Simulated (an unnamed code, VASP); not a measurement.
Hg: VASP beside the unnamed code

```
Hg
1.0
     3.35356    0.00000    0.00000
    -1.67678    2.90427    0.00000
     0.00000    0.00000    5.84754
Hg
2
Cartesian
  1.6768 0.9681 4.3857
  0.0000 1.9362 1.4619
```

Alike in both runs: task single point; functional PBEsol; k mesh 18 × 18 × 10; occupations gaussian, width 0.15 eV; no spin polarisation.

|  | VASP | unnamed code |
| --- | --- | --- |
| version | VASP 6.6.1 | unnamed code |
| potentials or method | VASP PAW PBE potentials, release 64 (Hg) | scalar-relativistic, plane waves, PAW |
| plane-wave cutoff (eV) | 520 | 420 |
| valence electrons in the cell | 24 | 40 |

VASP gave:

```
gap on the k mesh at the Fermi level (eV)                     : none
pressure (GPa)                                                : -2.4
traceless stress, the component that is largest in VASP (GPa) : -0.66
```

Problem. What did the unnamed code give for the same quantities?

Solution. gap on the k mesh at the Fermi level (eV): none; pressure (GPa): -2.6; traceless stress, the component that is largest in VASP (GPa): -0.62.

VASP's potentials were made for PBE, not for PBEsol. A gap of «none» marks a metal or a gap that the smearing closes. VASP's potentials hold 24 valence electrons a cell and the unnamed code's 40, so a difference there can come from the potentials and not from the codes.

Spin-orbit coupling is off throughout.
